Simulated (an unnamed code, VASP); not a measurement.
# One calculation of CsI, two programs

The input POSCAR:

```
CsI
1.0
    0.0000000000      4.3711671782      4.3711671782
    4.3711671782      0.0000000000      4.3711671782
    4.3711671782      4.3711671782      0.0000000000
Cs I
1 1
Direct
    0.0000000000      0.0000000000      0.0000000000
    0.2500000000      0.2500000000      0.2500000000
```

File INCAR.step1:

```
SYSTEM = CsI
  PREC = Accurate
  ENCUT = 400
  EDIFF = 1E-5
  ISMEAR = 0
  SIGMA = 0.01
  LREAL = .False.
  LASPH = .True.
  NELM = 120
  ALGO = Normal
  ISIF = 2
  LWAVE = .True.
  LCHARG = .False.
  GGA = PE
  NBANDS = 15
  GGA_COMPAT = .False.
```

Contents of INCAR.step2:

```
SYSTEM = CsI
  PREC = Accurate
  ENCUT = 400
  EDIFF = 1E-6
  ISMEAR = 0
  SIGMA = 0.01
  LREAL = .False.
  LASPH = .True.
  NELM = 120
  ALGO = Normal
  ISIF = 2
  LWAVE = .False.
  LCHARG = .False.
  GGA = PE
  LHFCALC = .True.
  AEXX = 0.5
  PRECFOCK = Normal
  ISTART = 1
  NBANDS = 15
  GGA_COMPAT = .False.
```

File KPOINTS:

```
regular mesh
0
Gamma
  2 2 2
  0 0 0
```

Input for the unnamed code:

```yaml
crystal:
  lattice:
    - [0.0, 4.3711671782, 4.3711671782]
    - [4.3711671782, 0.0, 4.3711671782]
    - [4.3711671782, 4.3711671782, 0.0]
  atoms:
    - { symbol: Cs, position: [0.0, 0.0, 0.0] }
    - { symbol: I, position: [0.25, 0.25, 0.25] }
kpoints:
  mp_grid: { grid: [2, 2, 2] }
hamiltonian:
  xc: { exchange: pbe, correlation: pbe, exx: { coeff: 0.5 } }
  pseudopotentials: { paw: { folder: soft_1 } }
scf:
  occupations: { method: fixed }
  n_extra_bands: 4
output:
  forces: true
  stress: true
  eigenvalues: true
```

Alike in both runs: task single point; functional PBE-based global hybrid with 50 % exact exchange with a share of 0.5 of exact exchange; k mesh 2 × 2 × 2; no spin polarisation.

```csv
,VASP,unnamed code
version,VASP 6.6.1,unnamed code
potentials or method,"VASP PAW PBE potentials, release 64 (Cs_sv, I)",plane waves
plane-wave cutoff (eV),400,420
occupations,"gaussian, width 0.01 eV",fixed
valence electrons in the cell,16,26
```

```csv
,VASP,unnamed code,unnamed code less VASP
gap on the k mesh at the Fermi level (eV),7.13,7.05,-0.088
pressure (GPa),-0.3,-0.1,+0.21
```

VASP's potentials were made for PBE, not for PBE-based global hybrid with 50 % exact exchange. VASP's potentials hold 16 valence electrons a cell and the unnamed code's 26, so a difference there can come from the potentials and not from the codes. The unnamed code's warnings: stress exchange threshold loose, stress scf threshold loose.

The k mesh is coarse, so the values compare programs but aren't converged. Neither program's run includes spin-orbit coupling.

Run times:

|  | unnamed code | VASP |
| --- | --- | --- |
| wall time | 12 s | not given |
| run on | 4 threads | 1 core |
| processor | Arm Neoverse N1 | Intel Xeon Platinum 8259CL (Skylake/Cascade Lake) |
| launch command | `dft run input.yaml --threads 4 --pin off --max-ram 3686MiB --backend cpu --events-out ev --progress --plain --runs-dir out` | `mpirun -np 1 vasp_std > vasp.out` |

Each run was timed once on a host shared with other jobs, which can slow it. A run may also have computed things that aren't shown. The unnamed code was a development build.
